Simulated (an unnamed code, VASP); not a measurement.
## Sc4Al in VASP and in the unnamed code

The input INCAR:

```
ALGO = Fast
EDIFF = 1E-6
EDIFFG = -0.04
ENCUT = 600
GGA = PE
IBRION = 2
ISIF = 3
ISMEAR = 0
LASPH = T
LCHARG = F
LREAL = F
LWAVE = F
NELM = 100
NSW = 90
PREC = Accurate
SIGMA = 0.1
```

The input KPOINTS:

```
k-points
0
Gamma
  6 6 1
```

Contents of POSCAR:

```
Sc4Al
1.0
    2.9415988300      0.0000000000      0.0000000000
   -1.4707994200      2.5474993200      0.0000000000
    0.0000000000      0.0000000000     23.8695183700
Sc Al
8 2
Direct
    0.3333333300      0.6666666700      0.6500000000
    0.3333333300      0.6666666700      0.8500000000
    0.3333333300      0.6666666700      0.0500000000
    0.3333333300      0.6666666700      0.4500000000
    0.6666666700      0.3333333300      0.9500000000
    0.6666666700      0.3333333300      0.1500000000
    0.6666666700      0.3333333300      0.3500000000
    0.6666666700      0.3333333300      0.5500000000
    0.3333333300      0.6666666700      0.2500000000
    0.6666666700      0.3333333300      0.7500000000
```

Input for the unnamed code:

```yaml
crystal:
  lattice:
    - [2.94159883, 0.0, 0.0]
    - [-1.47079942, 2.54749932, 0.0]
    - [0.0, 0.0, 23.86951837]
  atoms:
    - { symbol: Sc, position: [0.33333333, 0.66666667, 0.65] }
    - { symbol: Sc, position: [0.33333333, 0.66666667, 0.85] }
    - { symbol: Sc, position: [0.33333333, 0.66666667, 0.05] }
    - { symbol: Sc, position: [0.33333333, 0.66666667, 0.45] }
    - { symbol: Sc, position: [0.66666667, 0.33333333, 0.95] }
    - { symbol: Sc, position: [0.66666667, 0.33333333, 0.15] }
    - { symbol: Sc, position: [0.66666667, 0.33333333, 0.35] }
    - { symbol: Sc, position: [0.66666667, 0.33333333, 0.55] }
    - { symbol: Al, position: [0.33333333, 0.66666667, 0.25] }
    - { symbol: Al, position: [0.66666667, 0.33333333, 0.75] }
basis:
  ecutwfc: 420
kpoints:
  mp_grid: { grid: [6, 6, 1] }
hamiltonian:
  xc: pbe
scf:
  occupations: { method: gaussian, width: 0.1 }
  lower_state_search: "off"
output:
  forces: true
  stress: true
  eigenvalues: true
relax:
  adjacent_minimum: "off"
  f_tol: 0.04
  max_steps: 70
  cell: { stress_tol: 0.4 }
```

Alike in both runs: task relaxation of cell and atoms; functional PBE; k mesh 6 × 6 × 1; occupations gaussian, width 0.1 eV; no spin polarisation.

|  | VASP | unnamed code |
| --- | --- | --- |
| version | VASP 6.6.1 | unnamed code |
| potentials or method | VASP PAW PBE potentials, release 64 (Sc_sv, Al), cutoff 600 eV | scalar-relativistic, plane waves, PAW |
| valence electrons in the cell | 94 | 94 |

The unnamed code gave:

| Item | Value |
| --- | --- |
| gap on the k mesh at the Fermi level, each at its own relaxed structure (eV) | none |
| relaxed volume (Å³/atom) | 23.20 |
| relaxed length of the cell vector where the two differ most in proportion (Å) | 3.259 |

Question: Estimate VASP's values.

Answer: gap on the k mesh at the Fermi level, each at its own relaxed structure (eV): none; relaxed volume (Å³/atom): 23.21; relaxed length of the cell vector where the two differ most in proportion (Å): 3.261.

A gap of «none» marks a metal or a gap that the smearing closes.

The k mesh is coarse, so the values compare programs but aren't converged. Noted on VASP's run: the volume moved by over 15 %.

Run times:

|  | VASP | unnamed code |
| --- | --- | --- |
| wall time | not given | 11 s |
| run on | 1 core | 1 thread |
| processor | AMD EPYC 9R45 (Zen 5) | AMD EPYC 9R45 (Zen 5) |
| launch command | `mpirun -np 1 vasp_std > vasp.out` | `dft run input.yaml --threads 1 --pin off --max-ram 2560MiB --backend cpu --events-out ev --progress --plain --runs-dir out` |

Each run was timed once on a shared host, so it is rough. The unnamed code's time covers its whole relaxation, of 5 steps. The unnamed code was a development build. These times show the scale of the cost.
